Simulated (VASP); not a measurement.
Wanted: the native input for a VASP 6.6.1 run.

```
Task                            : G0W0 quasiparticle levels
Functional                      : PBE
Potentials or basis             : VASP PAW PBE potentials, release 64 (Ba_sv_GW, F_GW)
Cutoff                          : 500 eV
k mesh                          : 4 × 4 × 4
Occupations                     : gaussian, width 0.01 eV
Spin                            : no spin polarisation
Dipole correction               : no
GW scheme                       : G0W0
GW iterations                   : 1
Cutoff of the response function : 150
Frequency points                : 48
Empty bands                     : 247
Further INCAR settings          : ALGO = EVGW0; EDIFF = 1e-08; NBANDS = 259
```

Crystal: BaF2.

```
Ba F
1.0
     0.00000    3.09716    3.09716
     3.09716    0.00000    3.09716
     3.09716    3.09716    0.00000
Ba F
1 2
Direct
  0.00000 0.00000 0.00000
  0.25000 0.25000 0.25000
  0.75000 0.75000 0.75000
```

These files were run (other wordings do the same):

POSCAR

```
BaF2
1.0
    0.0000000000      3.0971637718      3.0971637718
    3.0971637718      0.0000000000      3.0971637718
    3.0971637718      3.0971637718      0.0000000000
Ba F
1 2
Direct
    0.0000000000      0.0000000000      0.0000000000
    0.2500000000      0.2500000000      0.2500000000
    0.7500000000      0.7500000000      0.7500000000
```

INCAR.step1

```
SYSTEM = BaF2
ALGO = Normal ; EDIFF = 1E-8
ENCUT = 500 ; GGA = PE
ISMEAR = 0 ; LASPH = .True.
LCHARG = .False. ; LREAL = .False.
LWAVE = .True. ; NELM = 80
PREC = Accurate ; SIGMA = 0.01
```

INCAR.step2

```
SYSTEM = BaF2
ALGO = Exact ; EDIFF = 1E-8
ENCUT = 500 ; GGA = PE
ISMEAR = 0 ; ISTART = 1
LASPH = .True. ; LCHARG = .False.
LOPTICS = .True. ; LREAL = .False.
LWAVE = .True. ; NBANDS = 259
NELM = 1 ; PREC = Accurate
SIGMA = 0.01
```

INCAR.step3

```
SYSTEM = BaF2
ALGO = EVGW0 ; EDIFF = 1E-8
ENCUT = 500 ; ENCUTGW = 150.0
GGA = PE ; ISMEAR = 0
ISTART = 1 ; LASPH = .True.
LCHARG = .False. ; LREAL = .False.
LWAVE = .False. ; NBANDS = 259
NBANDSGW = 20 ; NELMGW = 1
NOMEGA = 48 ; PREC = Accurate
PRECFOCK = Fast ; SIGMA = 0.01
```

KPOINTS

```
k-points
0
Gamma
  4 4 4
  0 0 0
```

Potentials or basis: VASP PAW PBE potentials, release 64 (Ba_sv_GW, F_GW).

Launch:

```sh
$ cat potpaw_PBE.64/Ba_sv_GW/POTCAR potpaw_PBE.64/F_GW/POTCAR > POTCAR
$ cp INCAR.step1 INCAR
$ mpirun -np 1 vasp_std > vasp.out
$ cp INCAR.step2 INCAR
$ mpirun -np 1 vasp_std > vasp.out
$ cp INCAR.step3 INCAR
$ mpirun -np 1 vasp_std > vasp.out
```

Results of the run:

```
Quasiparticle gap                                   : 9.51 eV
Least direct quasiparticle gap                      : 9.63 eV
Band gap of the starting levels on the mesh         : 6.84 eV
Least direct gap of the starting levels on the mesh : 6.94 eV
```

Caveat: the k points lie up to 0.44 Å⁻¹ apart; bands, screening cutoff and mesh are small and nothing is extrapolated, so the quasiparticle values aren't converged; spin-orbit coupling is left out, which moves the levels of the heavy elements.

Run time: 11 min on 1 thread of AMD EPYC 7R43 64-Core Processor (Zen 3), on a shared host, peak memory 0.69 GiB.
